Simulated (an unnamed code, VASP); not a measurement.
# One calculation of Ti14W, two programs

```
Ti W
1.0
     5.87871    0.00000    0.00000
    -2.93936    5.09112    0.00000
     0.00000    0.00000    9.29704
Ti W
14 1
Direct
  0.15980 0.34239 0.12302
  0.33463 0.16989 0.87568
  0.16373 0.84609 0.12563
  0.32928 0.68842 0.37437
  0.16662 0.82249 0.62557
  0.33194 0.66610 0.87403
  0.65846 0.34170 0.12507
  0.81064 0.17185 0.37401
  0.68474 0.33912 0.62524
  0.83615 0.17020 0.87393
  0.65691 0.84533 0.11738
  0.81445 0.69114 0.37552
  0.68255 0.82124 0.62376
  0.83818 0.66660 0.88176
  0.24630 0.25330 0.49961
```

Alike in both runs: task single point; functional LDA; k mesh 4 × 4 × 2; occupations methfessel-paxton of order 1, width 0.1 eV; no spin polarisation.

|  | VASP | unnamed code |
| --- | --- | --- |
| version | VASP 6.6.1 | unnamed code |
| potentials or method | VASP PAW LDA potentials, release 64 (Ti_sv, W_sv), cutoff 400 eV | plane-wave PAW DFT |
| valence electrons in the cell | 182 | 182 |

```tsv
	VASP	unnamed code	unnamed code less VASP
rms of the force components (eV/Å)	0.075	0.082	+0.0064
```

The unnamed code warns that its potentials were made for another functional, while VASP's fit it. LDA's correlation is that of Perdew and Zunger in VASP and of Perdew and Wang (1992) in the unnamed code.

Spin-orbit coupling is off throughout.

Cost of the runs:

- unnamed code: 14 s of wall time on 8 threads of an Arm Neoverse V1, started by `dft run input.yaml --threads 8 --pin off --max-ram 19783MiB --backend cpu --events-out ev --progress --plain --runs-dir out`.

Each run was timed once on a host shared with other jobs, which can slow it. A time includes anything else that the run computed. The unnamed code was a development build.
